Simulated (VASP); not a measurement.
# NiO2 (P-3m1) in VASP: notebook, part 2 of 2

VASP 6.6.1. Earlier steps stand in the parts before.

**4. Single point, LDA**

This run uses another cell than the first one, of the same volume but with other edges.

File INCAR:

```
SYSTEM = NiO2
PREC = Accurate
ENCUT = 700
EDIFF = 1E-6
ISMEAR = 0
SIGMA = 0.05
LREAL = .FALSE.
LASPH = .TRUE.
NELM = 120
ALGO = Normal
ISIF = 2
LWAVE = .FALSE.
LCHARG = .FALSE.
GGA = CA
NBANDS = 22
GGA_COMPAT = .FALSE.
```

File KPOINTS:

```
regular mesh
0
G
  12 12 6
  0 0 0
```

File POSCAR:

```
NiO2
1.0
    2.7239885620      0.0000000000      0.0000000000
   -1.3619942810      2.3590432943      0.0000000000
    0.0000000000      0.0000000000      4.3267834318
Ni O
1 2
Direct
    0.0000000000      0.0000000000      0.5000000000
    0.6666666667      0.3333333333      0.7305104846
    0.3333333333      0.6666666667      0.2694895154
```

Potentials or basis: VASP PAW LDA potentials, release 64 (Ni_sv_GW, O).

Run with:

```
$ cat potpaw_LDA.64/Ni_sv_GW/POTCAR potpaw_LDA.64/O/POTCAR > POTCAR
$ mpirun -np 1 vasp_std > vasp.out
```

OUTCAR:

```text
SYSTEM = NiO2
   PREC = Accurate
   ENCUT = 700
   EDIFF = 1E-6
   ISMEAR = 0
   LREAL = .FALSE.
   LASPH = .TRUE.
   NELM = 120
   ISIF = 2
   GGA = CA

 ion  position               nearest neighbor table
   1  0.000  0.000  0.500-   2 1.86   3 1.86   3 1.86   2 1.86   2 1.86   3 1.86
   2  0.667  0.333  0.731-   1 1.86   1 1.86   1 1.86
   3  0.333  0.667  0.269-   1 1.86   1 1.86   1 1.86

  LATTYP: Found a hexagonal cell.
 ALAT       =     2.7239885620
 C/A-ratio  =     1.5884000000

  Lattice vectors:
[... 791 lines left out ...]

  FORCE on cell =-STRESS in cart. coord.  units (eV):
  Direction    XX          YY          ZZ          XY          YZ          ZX
  --------------------------------------------------------------------------------------
  -------------------------------------------------------------------------------------
  Total       -0.0218663     -0.0218663     -2.1704470      0.0000000     -0.0000000      0.0000000
  in kB       -1.2600232     -1.2600232   -125.0700776      0.0000000     -0.0000000      0.0000000
  external PRESSURE =     -42.5300414 kB  Pullay stress =       0.0000000 kB

 VOLUME and BASIS-vectors are now :
 -----------------------------------------------------------------------------
  energy-cutoff  :      700.00
  volume of cell :       27.80
      direct lattice vectors                 reciprocal lattice vectors
     2.723988562  0.000000000  0.000000000     0.367108737  0.211950328  0.000000000
    -1.361994281  2.359043294  0.000000000     0.000000000  0.423900656  0.000000000
     0.000000000  0.000000000  4.326783432     0.000000000  0.000000000  0.231118570

 POSITION                                       TOTAL-FORCE (eV/Angst)
 -----------------------------------------------------------------------------------
      0.00000      0.00000      2.16339         0.000000     -0.000000     -0.000000
      1.36199      0.78635      3.16076         0.000000     -0.000000     -1.038308
     -0.00000      1.57270      1.16602        -0.000000      0.000000      1.038308
 -----------------------------------------------------------------------------------
    total drift:                               -0.000000     -0.000000      0.000000

  FREE ENERGIE OF THE ION-ELECTRON SYSTEM (eV)
  ---------------------------------------------------
  free  energy   TOTEN  =       -21.0159421473 eV

  energy  without entropy=      -21.0159421473  energy(sigma->0) =      -21.01594215
```

OSZICAR:

```text
N       E                     dE             d eps       ncg     rms          rms(c)
DAV:   1     0.329160562511E+03    0.32916E+03   -0.22065E+04  7190   0.531E+03
DAV:   2    -0.145772407372E+02   -0.34374E+03   -0.32544E+03  7106   0.109E+03
DAV:   3    -0.346916149465E+02   -0.20114E+02   -0.19948E+02  7128   0.288E+02
DAV:   4    -0.351239319573E+02   -0.43232E+00   -0.43180E+00  6252   0.259E+01
DAV:   5    -0.351366709258E+02   -0.12739E-01   -0.12732E-01  5872   0.395E+00    0.292E+01
DAV:   6    -0.425842585411E+02   -0.74476E+01   -0.26301E+02  6570   0.763E+02    0.372E+01
DAV:   7    -0.210957949037E+02    0.21488E+02   -0.69441E+01  6960   0.656E+02    0.562E+00
DAV:   8    -0.210525293069E+02    0.43266E-01   -0.31812E+00  7092   0.360E+01    0.270E+00
DAV:   9    -0.210197736747E+02    0.32756E-01   -0.62781E-02  6640   0.537E+00    0.102E+00
DAV:  10    -0.210171854638E+02    0.25882E-02   -0.24313E-02  7536   0.924E+00    0.333E-01
DAV:  11    -0.210164883063E+02    0.69716E-03   -0.12259E-02  6946   0.822E+00    0.231E-01
DAV:  12    -0.210160401576E+02    0.44815E-03   -0.36588E-03  6950   0.480E+00    0.968E-02
DAV:  13    -0.210159492135E+02    0.90944E-04   -0.51133E-04  7366   0.162E+00    0.236E-02
DAV:  14    -0.210159425137E+02    0.66998E-05   -0.30569E-05  6368   0.255E-01    0.534E-03
DAV:  15    -0.210159421473E+02    0.36640E-06   -0.24803E-06  3492   0.999E-02
   1 F= -.21015942E+02 E0= -.21015942E+02  d E =-.648255E-14
```

Wall time 36 s (1 thread of Intel Xeon 6975P-C (Granite Rapids), shared host); peak memory 0.23 GiB.

What came out:

```
Free energy            : -21.0159 eV
Pressure               : -4.3 GPa
Largest force          : 1.038 eV/Å
Band gap on the k mesh : 0.72 eV (least direct gap 0.87 eV)
```

Forces on the atoms (eV/Å):
```
Ni   0.000  0.000  0.000
O    0.000  0.000 -1.038
O    0.000  0.000  1.038
```

Stress tensor (GPa, compression positive):
```
 -0.13   0.00   0.00
  0.00  -0.13   0.00
  0.00   0.00 -12.51
```

Caveat: the stress differs along the axes, from -13 to -0 GPa; the run has no spin polarisation; forces of over 1 eV/Å act on the atoms, so gaps and moduli don't describe the material at rest.

**5. Summary**

| cell | gap on the mesh (eV) | pressure (GPa) | largest force (eV/Å) |
| --- | --- | --- | --- |
| a = 2.848, b = 2.848, c = 3.959 Å, angles 90.0, 90.0, 120.0°, 3 atoms, atomic positions A | 0.44 | -18.7 | 1.34 |
| a = 2.687, b = 2.687, c = 4.446 Å, angles 90.0, 90.0, 120.0°, 3 atoms, atomic positions B | 0.97 | 17.1 | 0.99 |
| a = 2.724, b = 2.724, c = 4.327 Å, angles 90.0, 90.0, 120.0°, 3 atoms, atomic positions C | 0.72 | -4.3 | 1.04 |

Alike in all rows: task single point; level LDA; potentials or basis VASP PAW LDA potentials, release 64 (Ni_sv_GW, O); no spin polarisation; k mesh 12 × 12 × 6; cutoff (eV) 700; smearing gaussian 0.05 eV.

Caveats: the run has no spin polarisation; forces of over 1 eV/Å act on the atoms, so gaps and moduli don't describe the material at rest (at least some runs); the stress differs along the axes, from -21 to -14 GPa (at least some runs); the stress differs along the axes, from 9 to 21 GPa (at least some runs); the stress differs along the axes, from -13 to -0 GPa (at least some runs).

Total energies depend on the potentials used, so only differences within one code and one set of settings carry meaning.
